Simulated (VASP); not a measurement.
HfO2: electric field gradients with LDA

HfO2:

```xyz
3
Lattice="0.0000 2.5575 2.5575 2.5575 0.0000 2.5575 2.5575 2.5575 0.0000" Properties=species:S:1:pos:R:3 pbc="T T T"
Hf    0.0000    0.0000    0.0000
O     1.2788    1.2788    1.2788
O     3.8363    3.8363    3.8363
```

```yaml
Program: VASP 6.6.1
Task: electric field gradients
Functional: LDA
Potentials_or_basis: VASP PAW LDA potentials, release 64 (Hf_pv, O)
Cutoff: 520 eV
k_mesh: 8 × 8 × 8
Occupations: fermi-dirac, width 0.03 eV
Spin: no spin polarisation
Dipole_correction: no
Further_INCAR_settings: ALGO = Normal; EDIFF = 1e-08; NBANDS = 18
```

```
Pressure                                : -19.3 GPa
Band gap on the k mesh                  : 3.52 eV
Largest electric field gradient by atom : under 0.05 V/Å² on every atom
```

Levels at points of the mesh, in eV from the valence-band top:
```
           k point  band 7  band 8  band 9  band 10  band 11  band 12  band 13  band 14  band 15  band 16
(0.00, 0.00, 0.00)   -5.25   -5.25   -0.60    -0.60    -0.60     3.62     3.62     5.48    10.04    10.04
(0.50, 0.00, 0.00)   -4.24   -3.03   -2.70    -1.81    -1.81     4.33     4.33     6.69     8.71     9.03
(0.50, 0.50, 0.00)   -3.42   -3.42   -1.51    -1.51     0.00     3.52     5.19     6.35     7.85     7.85
```

Wall time 41 s on 1 thread of Intel(R) Xeon(R) Processor (Emerald Rapids), on a shared host, peak memory 0.15 GiB.

Caveat: the cell stands under tension; spin-orbit coupling is left out, which moves the levels of the heavy elements. A k mesh can miss the band edges.
